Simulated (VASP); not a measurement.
Here is a VASP 6.6.1 calculation.

The input POSCAR:

```
KF
1.0
    2.5035847267      2.5035847267      0.0000000000
   -2.5035847267      2.5035847267      0.0000000000
    0.0000000000      2.5035847267      2.5035847267
K F
1 1
Direct
    0.0000000000      0.0000000000      0.0000000000
    0.5000000000      0.5000000000      0.0000000000
```

The input INCAR.step1:

```
SYSTEM = KF
PREC     = Accurate       ! precision mode
ENCUT    = 660            ! plane-wave cutoff, eV
ISMEAR   = 0              ! smearing method
SIGMA    = 0.01           ! smearing width, eV
LREAL    = .FALSE.        ! projectors in reciprocal space
LASPH    = .TRUE.         ! aspherical terms in the spheres
NELM     = 120            ! most SCF steps
NBANDS   = 15             ! bands
GGA      = PE             ! functional
ALGO     = Normal         ! electronic algorithm
EDIFF    = 1E-5           ! SCF threshold, eV
LWAVE    = .TRUE.         ! write WAVECAR
LCHARG   = .FALSE.        ! write CHGCAR
GGA_COMPAT= .FALSE.
```

Contents of INCAR.step2:

```
SYSTEM = KF
PREC     = Accurate       ! precision mode
ENCUT    = 660            ! plane-wave cutoff, eV
EDIFF    = 1E-6           ! SCF threshold, eV
ISMEAR   = 0              ! smearing method
SIGMA    = 0.01           ! smearing width, eV
LREAL    = .FALSE.        ! projectors in reciprocal space
LASPH    = .TRUE.         ! aspherical terms in the spheres
NELM     = 120            ! most SCF steps
ALGO     = Normal         ! electronic algorithm
ISIF     = 2              ! what is computed and relaxed
LWAVE    = .FALSE.        ! write WAVECAR
LCHARG   = .FALSE.        ! write CHGCAR
METAGGA  = R2SCAN         ! meta-GGA
LMIXTAU  = .TRUE.       
NBANDS   = 15             ! bands
ISTART   = 1            
GGA_COMPAT= .FALSE.
```

Contents of KPOINTS:

```
Automatic mesh
0
G
  8 8 8
  0 0 0
```

Potentials or basis: VASP PAW PBE potentials, release 64 (K_sv, F).

Command:

```bash
$ cat potpaw_PBE.64/K_sv/POTCAR potpaw_PBE.64/F/POTCAR > POTCAR
$ cp INCAR.step1 INCAR
$ mpirun -np 1 vasp_std > vasp.out
$ cp INCAR.step2 INCAR
$ mpirun -np 1 vasp_std > vasp.out
```

Problem. Estimate the band gap on the k mesh.

Solution. 8.00 eV (least direct gap 8.02 eV).

Problem. What does it give for the pressure?

Solution. 10.1 GPa.

Caveat: the cell stands under pressure; the PAW data sets were made with another functional, which shifts forces and pressure a little. r2SCAN opens gaps a little over a GGA but as a rule still falls short of measured ones.

The r2SCAN single point behind this (2 atoms in its input) took 2.3 min (wall time) on one MPI rank of Intel Xeon 8481C. The host was shared, so the time is rough.
